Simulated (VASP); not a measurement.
# W (Im-3m) in VASP: a series of runs

Runs on W. Level: LDA. Tasks: single point, relaxation of cell and atoms.

Program: VASP 6.6.1. These are calculated values, not measurements. Logs are shortened: lines on timing, memory, paths and dates and some standing lists are left out, and cuts for length are marked.

## 1. The cell of the first run

It takes space group Im-3m (No. 229, cubic). The conventional cell has a = 3.039 Å, b = 3.039 Å, c = 3.039 Å, α = 90.00°, β = 90.00°, γ = 90.00°. W (site symmetry m-3m) has 14 W at 2.63 to 3.04 Å within 3.5 Å.

## 2. Single point, LDA (14.03 Å³/atom)

INCAR

```
SYSTEM = W
  ALGO = Normal
  EDIFF = 1E-6
  ENCUT = 500
  GGA_COMPAT = .FALSE.
  ISIF = 2
  ISMEAR = 0
  LASPH = .TRUE.
  LCHARG = .FALSE.
  LREAL = .FALSE.
  LWAVE = .FALSE.
  NBANDS = 13
  NELM = 120
  PREC = Accurate
  SIGMA = 0.1
```

KPOINTS

```
k-points
0
G
  18 18 18
  0 0 0
```

POSCAR

```
W
1.0
   -1.5195493570      1.5195493570      1.5195493570
    1.5195493570     -1.5195493570      1.5195493570
    1.5195493570      1.5195493570     -1.5195493570
W
1
Direct
    0.0000000000      0.0000000000      0.0000000000
```

Potentials or basis: VASP PAW LDA potentials, release 64 (W_sv).

The run is started by

```sh
$ cat potpaw_LDA.64/W_sv/POTCAR > POTCAR
$ mpirun -np 1 vasp_std > vasp.out
```

OUTCAR:

```text
SYSTEM = W
   EDIFF = 1E-6
   ENCUT = 500
   ISIF = 2
   ISMEAR = 0
   LASPH = .TRUE.
   LREAL = .FALSE.
   NELM = 120
   PREC = Accurate

 ion  position               nearest neighbor table
   1  0.000  0.000  0.000-

  LATTYP: Found a body centered cubic cell.
 ALAT       =     3.0390987140

  Lattice vectors:

 A1 = (  -1.5195493570,   1.5195493570,   1.5195493570)
 A2 = (   1.5195493570,  -1.5195493570,   1.5195493570)
 A3 = (   1.5195493570,   1.5195493570,  -1.5195493570)

Analysis of symmetry for initial positions (statically):
=====================================================================
 Subroutine PRICEL returns:
 Original cell was already a primitive cell.

 Routine SETGRP: Setting up the symmetry group for a
 body centered cubic supercell.

 Subroutine GETGRP returns: Found 48 space group operations
 (whereof 48 operations were pure point group operations)
 out of a pool of 48 trial point group operations.

The static configuration has the point symmetry O_h .

Analysis of symmetry for dynamics (positions and initial velocities):
=====================================================================
 Subroutine PRICEL returns:
 Original cell was already a primitive cell.

 Routine SETGRP: Setting up the symmetry group for a
 body centered cubic supercell.

 Subroutine GETGRP returns: Found 48 space group operations
 (whereof 48 operations were pure point group operations)
 out of a pool of 48 trial point group operations.

The dynamic configuration has the point symmetry O_h .

 Subroutine INISYM returns: Found 48 space group operations
 (whereof 48 operations are pure point group operations),
 and found     1 'primitive' translations

----------------------------------------------------------------------------------------

                                     Primitive cell

  volume of cell :      14.0347

  direct lattice vectors                    reciprocal lattice vectors
    -1.519549357  1.519549357  1.519549357     0.000000000  0.329044922  0.329044922
     1.519549357 -1.519549357  1.519549357     0.329044922  0.000000000  0.329044922
     1.519549357  1.519549357 -1.519549357     0.329044922  0.329044922  0.000000000

  length of vectors
     2.631936691  2.631936691  2.631936691     0.465339792  0.465339792  0.465339792

  position of ions in fractional coordinates (direct lattice)
     0.000000000  0.000000000  0.000000000

  ion indices of the primitive-cell ions
   primitive index   ion index
                 1           1

----------------------------------------------------------------------------------------

 KPOINTS: k-points

Automatic generation of k-mesh.
 Grid dimensions read from file:
 generate k-points for:   18   18   18

 Generating k-lattice:

  Cartesian coordinates                     Fractional coordinates (reciprocal lattice)
     0.000000000  0.018280273  0.018280273     0.055555556  0.000000000  0.000000000
     0.018280273  0.000000000  0.018280273     0.000000000  0.055555556  0.000000000
     0.018280273  0.018280273  0.000000000     0.000000000  0.000000000  0.055555556

  Length of vectors
     0.025852211  0.025852211  0.025852211

  Shift w.r.t. Gamma in fractional coordinates (k-lattice)
     0.000000000  0.000000000  0.000000000

 Subroutine IBZKPT returns following result:
 ===========================================

 Found    195 irreducible k-points:

 Following reciprocal coordinates:
            Coordinates               Weight
  0.000000  0.000000  0.000000      1.000000
  0.055556  0.000000  0.000000     12.000000
  0.111111  0.000000  0.000000     12.000000
  0.166667  0.000000  0.000000     12.000000
  0.222222  0.000000  0.000000     12.000000
  0.277778  0.000000  0.000000     12.000000
[... 16 lines left out ...]
  0.333333  0.111111  0.000000     48.000000
  0.388889  0.111111  0.000000     48.000000
 [... further k-points ...]
   k-points           NKPTS =    195   k-points in BZ     NKDIM =    195   number of bands    NBANDS=     13
   number of dos      NEDOS =    301   number of ions     NIONS =      1
   total plane-waves  NPLWV =   8000
   dimension x,y,z NGX =    20 NGY =   20 NGZ =   20
   dimension x,y,z NGXF=    40 NGYF=   40 NGZF=   40
   ions per type =               1
   NGX,Y,Z   is equivalent  to a cutoff of  12.63, 12.63, 12.63 a.u.
   NGXF,Y,Z  is equivalent  to a cutoff of  25.27, 25.27, 25.27 a.u.
 SYSTEM =  W
   PREC   = accura    normal or accurate (medium, high low for compatibility)
   ISTART =      0    job   : 0-new  1-cont  2-samecut
   ICHARG =      2    charge: 1-file 2-atom 10-const
   ISPIN  =      1    spin polarized calculation?
   LNONCOLLINEAR =      F non collinear calculations
   LSORBIT =      F    spin-orbit coupling
   LASPH  =      T    aspherical Exc in radial PAW
   ENCUT  =  500.0 eV  36.75 Ry    6.06 a.u.   4.80  4.80  4.80*2*pi/ulx,y,z
   NELM   =    120;   NELMIN=  2; NELMDL= -5     # of ELM steps
   EDIFF  = 0.1E-05   stopping-criterion for ELM
   LREAL  =      F    real-space projection
   EDIFFG = 0.1E-04   stopping-criterion for IOM
   NSW    =      0    number of steps for IOM
   IBRION =     -1    ionic relax: 0-MD 1-quasi-New 2-CG
   NFREE  =      0    steps in history (QN), initial steepest desc. (CG)
   ISIF   =      2    stress and relaxation
   ISYM   =      2    0-nonsym 1-usesym 2-fastsym
   POTIM  = 0.5000    time-step for ionic-motion
   TEBEG  =    0.0;   TEEND  =   0.0 temperature during run
   PSTRESS=    0.0 pullay stress
   NELECT =      14.0000    total number of electrons
   NUPDOWN=      -1.0000    fix difference up-down
   EMIN   =  10.00;   EMAX   =-10.00  energy-range for DOS
   EFERMI =   0.00;   METHOD = LEGACY
   ISMEAR =     0;   SIGMA  =   0.10  broadening in eV -4-tet -1-fermi 0-gaus
   EFERMI_NEDOS =   21; number of points for ismear=-14 and -15
   IALGO  =     38    algorithm
   IMIX   =      4    mixing-type and parameters
     AMIX     =   0.40;   BMIX     =  1.00
     AMIX_MAG =   1.60;   BMIX_MAG =  1.00
  volume/ion in A,a.u.               =      14.03        94.71
  Fermi-wavevector in a.u.,A,eV,Ry     =   1.635747  3.091113 36.404660  2.675667
  Thomas-Fermi vector in A             =   2.727168
   LORBIT       =      0    0 simple, 1 ext, 2 COOP (PROOUT), +10 PAW based schemes
   GGA     = CA    functional components
   LHFCALC =     F    Hartree Fock is set to
   AEXX    =    0.0000 exact exchange contribution
   IVDW    =     0    specifies the selected vdW correction
   LEPSILON=     F    determine dielectric tensor
   LRPA    =     F    only Hartree local field effects (RPA)
 non-spin polarized calculation
 Gauss-broadening in eV      SIGMA  =   0.10
  energy-cutoff  :      500.00
  volume of cell :       14.03
 maximum number of plane-waves:       370
   NGX =  9   NGY =  9   NGZ =  9

 number of electron      14.0000001 magnetization

 Free energy of the ion-electron system (eV)
  ---------------------------------------------------
  ext. energy  EPLUGINS =         0.00000000
  ---------------------------------------------------
  free energy    TOTEN  =       -13.92717868 eV

  energy without entropy =      -13.92322230  energy(sigma->0) =      -13.92520049

 E-fermi :  13.1996     XC(G=0): -14.5248

 val. band max:       13.1963220399   @ k =   0.1667   0.0000   0.0000
 cond. band min:      13.2232674170   @ k =  -0.3889   0.3889   0.2778
 fundamental gap:      0.0269453771
 Fermi energy:        13.1995794949

 k-point     1 :       0.0000    0.0000    0.0000
  band No.  band energies     occupation
      1     -60.4379      2.00000
      2     -24.0120      2.00000
      3     -24.0120      2.00000
      4     -24.0120      2.00000
      5       3.0031      2.00000
      6      11.6961      2.00000
      7      11.6961      2.00000
      8      11.6961      2.00000
      9      15.6679      0.00000
     10      15.6679      0.00000
     11      28.0083      0.00000
     12      28.0083      0.00000
     13      28.0083      0.00000

 k-point     2 :       0.0556    0.0000    0.0000
  band No.  band energies     occupation
      1     -60.4309      2.00000
      2     -24.0771      2.00000
      3     -24.0315      2.00000
      4     -24.0125      2.00000
      5       3.1793      2.00000
      6      11.5860      2.00000
      7      11.6727      2.00000
      8      11.8667      2.00000
      9      15.4812      0.00000
     10      15.6666      0.00000
     11      28.1667      0.00000
     12      28.3006      0.00000
     13      28.4784      0.00000

 k-point     3 :       0.1111    0.0000    0.0000
  band No.  band energies     occupation
      1     -60.4107      2.00000
      2     -24.2617      2.00000
      3     -24.0875      2.00000
      4     -24.0140      2.00000
      5       3.6828      2.00000
      6      11.2836      2.00000
      7      11.5704      2.00000
      8      12.3726      2.00000
      9      15.0942      0.00000
     10      15.6729      0.00000
     11      28.5782      0.00000
     12      29.1483      0.00000
     13      29.6944      0.00000
[... 305 lines left out ...]
 k-point    23 :       0.3333    0.1111    0.0000
  band No.  band energies     occupation
      1     -60.2220      2.00000
      2     -25.7001      2.00000
      3     -24.6224      2.00000
      4     -24.1131      2.00000
      5       6.7294      2.00000
      6       9.3268      2.00000
      7      12.0546      2.00000
      8      15.3958      0.00000
      9      16.8011      0.00000
     10      19.5481      0.00000
     11      26.4987      0.00000
     12      27.9498      0.00000
     13      33.1151      0.00000

 k-point    24 :       0.3889    0.1111    0.0000
  band No.  band energies     occupation
      1     -60.2025      2.00000
      2     -25.8305      2.00000
      3     -24.6861      2.00000
      4     -24.1162      2.00000
      5       6.6301      2.00000
      6       9.1655      2.00000
      7      12.9349      1.99982
      8      15.5036      0.00000
      9      17.1161      0.00000
     10      20.7942      0.00000
     11      25.8087      0.00000
     12      26.6581      0.00000
     13      32.0070      0.00000

 [... further k-points ...]
[... 5 lines left out ...]
  --------------------------------------------------------------------------------------
  -------------------------------------------------------------------------------------
  Total        3.5795832      3.5795832      3.5795832      0.0000000     -0.0000000      0.0000000
  in kB      408.6378771    408.6378771    408.6378771      0.0000000     -0.0000000      0.0000000
  external PRESSURE =     408.6378771 kB  Pullay stress =       0.0000000 kB

 VOLUME and BASIS-vectors are now :
 -----------------------------------------------------------------------------
  energy-cutoff  :      500.00
  volume of cell :       14.03
      direct lattice vectors                 reciprocal lattice vectors
    -1.519549357  1.519549357  1.519549357     0.000000000  0.329044922  0.329044922
     1.519549357 -1.519549357  1.519549357     0.329044922  0.000000000  0.329044922
     1.519549357  1.519549357 -1.519549357     0.329044922  0.329044922  0.000000000

 POSITION                                       TOTAL-FORCE (eV/Angst)
 -----------------------------------------------------------------------------------
      0.00000      0.00000      0.00000         0.000000     -0.000000      0.000000
 -----------------------------------------------------------------------------------
    total drift:                                0.000000     -0.000000      0.000000

  FREE ENERGIE OF THE ION-ELECTRON SYSTEM (eV)
  ---------------------------------------------------
  free  energy   TOTEN  =       -13.9271786761 eV

  energy  without entropy=      -13.9232223019  energy(sigma->0) =      -13.92520049
```

Run time: 23 s. Hardware: 1 thread of Intel Xeon (Emerald Rapids), shared host; peak memory 0.14 GiB.

Results:

```yaml
Free_energy: -13.9272 eV
Pressure: 40.9 GPa
Band_gap_on_the_k_mesh: zero (bands 7 and 8 overlap by 7.58 eV)
```

Levels at points of the mesh, in eV from the Fermi level:
| k point | band 3 | band 4 | band 5 | band 6 | band 7 | band 8 | band 9 | band 10 | band 11 | band 12 |
| --- | --- | --- | --- | --- | --- | --- | --- | --- | --- | --- |
| (0.00, 0.00, 0.00) | -37.21 | -37.21 | -10.20 | -1.50 | -1.50 | -1.50 | 2.47 | 2.47 | 14.81 | 14.81 |
| (0.50, 0.00, 0.00) | -37.83 | -37.23 | -7.11 | -4.24 | 1.36 | 2.47 | 3.58 | 7.30 | 11.85 | 13.23 |
| (0.50, 0.50, 0.50) | -38.54 | -38.54 | -6.92 | -6.92 | 6.08 | 6.08 | 6.08 | 9.42 | 9.42 | 9.42 |

Caveat: the cell stands under pressure; spin-orbit coupling is left out, which moves the levels of the heavy elements.

## 3. Relaxation of cell and atoms, LDA

This run uses another cell than the first one, of 15.45 Å³/atom.

INCAR

```
SYSTEM = W
PREC = Accurate ; ENCUT = 500
EDIFF = 1E-7 ; ISMEAR = 0
SIGMA = 0.1 ; LREAL = .False.
LASPH = .True. ; NELM = 120
ALGO = Normal ; ISIF = 3
LWAVE = .False. ; LCHARG = .False.
GGA = CA ; IBRION = 2
NSW = 100 ; EDIFFG = -0.002
GGA_COMPAT = .False. ; NELMIN = 4
```

KPOINTS

```
Automatic mesh
0
Gamma
  18 18 18
  0 0 0
```

POSCAR

```
W
1.0
   -1.5689684586      1.5689684586      1.5689684586
    1.5689684586     -1.5689684586      1.5689684586
    1.5689684586      1.5689684586     -1.5689684586
W
1
Direct
    0.0000000000      0.0000000000      0.0000000000
```

Potentials or basis: VASP PAW LDA potentials, release 64 (W_sv).

The run is started by

```sh
$ cat potpaw_LDA.64/W_sv/POTCAR > POTCAR
$ mpirun -np 1 vasp_std > vasp.out
```

Run time: 46 s. Hardware: 1 thread of Intel Xeon 8481C, shared host; peak memory 0.15 GiB.

Results (log left out):

```yaml
Free_energy: -14.1012 eV
Relaxed_volume: 15.51 Å³/atom
Relaxed_cell: a = 2.721 Å, b = 2.721 Å, c = 2.721 Å, α = 109.47°, β = 109.47°, γ = 109.47°
Space_group_after_relaxing_to_0.1_Å: Im-3m (No. 229)
Energy_gained_by_relaxing: 0.2 meV/atom
Ionic_steps: 6
Pressure_after_relaxing: 0.0 GPa
Band_gap_on_the_k_mesh: zero (bands 7 and 8 overlap by 6.60 eV)
```

Step by step:
| step | energy change (eV) | largest force (eV/Å) | pressure (GPa) | volume (Å³) |
| --- | --- | --- | --- | --- |
| 1 | 0.0000 | 0.0000 | 1.27 | 15.45 |
| 2 | 0.0029 | 0.0000 | -4.55 | 15.73 |
| 3 | -0.0002 | 0.0000 | -0.03 | 15.51 |
| 4 | -0.0002 | 0.0000 | 0.02 | 15.51 |
| 5 | -0.0002 | 0.0000 | 0.02 | 15.51 |
| 6 | -0.0002 | 0.0000 | 0.02 | 15.51 |

Final structure:
```
W
1.0
    -1.57092    1.57092    1.57092
     1.57092   -1.57092    1.57092
     1.57092    1.57092   -1.57092
W
1
Direct
  0.00000 0.00000 0.00000
```

Levels at points of the mesh, in eV from the Fermi level:
| k point | band 5 | band 6 | band 7 | band 8 | band 9 | band 10 |
| --- | --- | --- | --- | --- | --- | --- |
| (0.00, 0.00, 0.00) | -9.65 | -1.29 | -1.29 | -1.29 | 2.25 | 2.25 |
| (0.50, 0.00, 0.00) | -6.39 | -3.68 | 0.93 | 2.17 | 3.16 | 6.35 |
| (0.50, 0.50, 0.50) | -6.02 | -6.02 | 5.32 | 5.32 | 5.32 | 8.55 |

Caveat: spin-orbit coupling is left out, which moves the levels of the heavy elements.

## 4. Single point, LDA (16.35 Å³/atom)

This run uses another cell than the first one, of 16.35 Å³/atom.

INCAR

```
SYSTEM = W
PREC = Accurate ; ENCUT = 500
EDIFF = 1E-6 ; ISMEAR = 0
SIGMA = 0.1 ; LREAL = .False.
LASPH = .True. ; NELM = 120
ALGO = Normal ; ISIF = 2
LWAVE = .False. ; LCHARG = .False.
GGA = CA ; NBANDS = 13
GGA_COMPAT = .False.
```

KPOINTS

```
regular mesh
0
Gamma
  18 18 18
  0 0 0
```

POSCAR

```
W
1.0
   -1.5988325038      1.5988325038      1.5988325038
    1.5988325038     -1.5988325038      1.5988325038
    1.5988325038      1.5988325038     -1.5988325038
W
1
Direct
    0.0000000000      0.0000000000      0.0000000000
```

The run is started by

```sh
$ cat potpaw_LDA.64/W_sv/POTCAR > POTCAR
$ mpirun -np 1 vasp_std > vasp.out
```

Wall time 14 s (1 thread of Intel Xeon 8481C, shared host); peak memory 0.15 GiB.

It converged, with:

| Property | Result |
| --- | --- |
| Free energy | -14.0580 eV |
| Pressure | -16.0 GPa |
| Band gap on the k mesh | zero (bands 7 and 8 overlap by 6.13 eV) |

Levels at points of the mesh, in eV from the Fermi level:
| k point | band 4 | band 5 | band 6 | band 7 | band 8 | band 9 | band 10 | band 11 |
| --- | --- | --- | --- | --- | --- | --- | --- | --- |
| (0.00, 0.00, 0.00) | -37.63 | -9.36 | -1.20 | -1.20 | -1.20 | 2.12 | 2.12 | 14.52 |
| (0.50, 0.00, 0.00) | -37.63 | -6.05 | -3.43 | 0.74 | 2.01 | 2.93 | 5.87 | 10.60 |
| (0.50, 0.50, 0.50) | -38.46 | -5.59 | -5.59 | 4.94 | 4.94 | 4.94 | 8.12 | 8.12 |

Caveat: the cell stands under tension; spin-orbit coupling is left out, which moves the levels of the heavy elements.

## 5. Summary

```tsv
task	cell	gap on the mesh (eV)	pressure (GPa)
single point	a = 2.632 Å, angles 109.5°, 1 atom	none	40.9
relaxation of cell and atoms	relaxed from a = 2.718 Å, angles 109.5°, 1 atom	none	0.0
single point	a = 2.769 Å, angles 109.5°, 1 atom	none	-16.0
```

Alike in all rows: level LDA; potentials or basis VASP PAW LDA potentials, release 64 (W_sv); no spin polarisation; k mesh 18 × 18 × 18; cutoff (eV) 500; smearing gaussian 0.1 eV.

Caveats: spin-orbit coupling is left out, which moves the levels of the heavy elements; the cell stands under pressure (at least some runs); the cell stands under tension (at least some runs).

Absolute energies hang on the potentials; compare differences alone.

The gap in the log of VASP goes by the Fermi energy; the results here count the filled bands.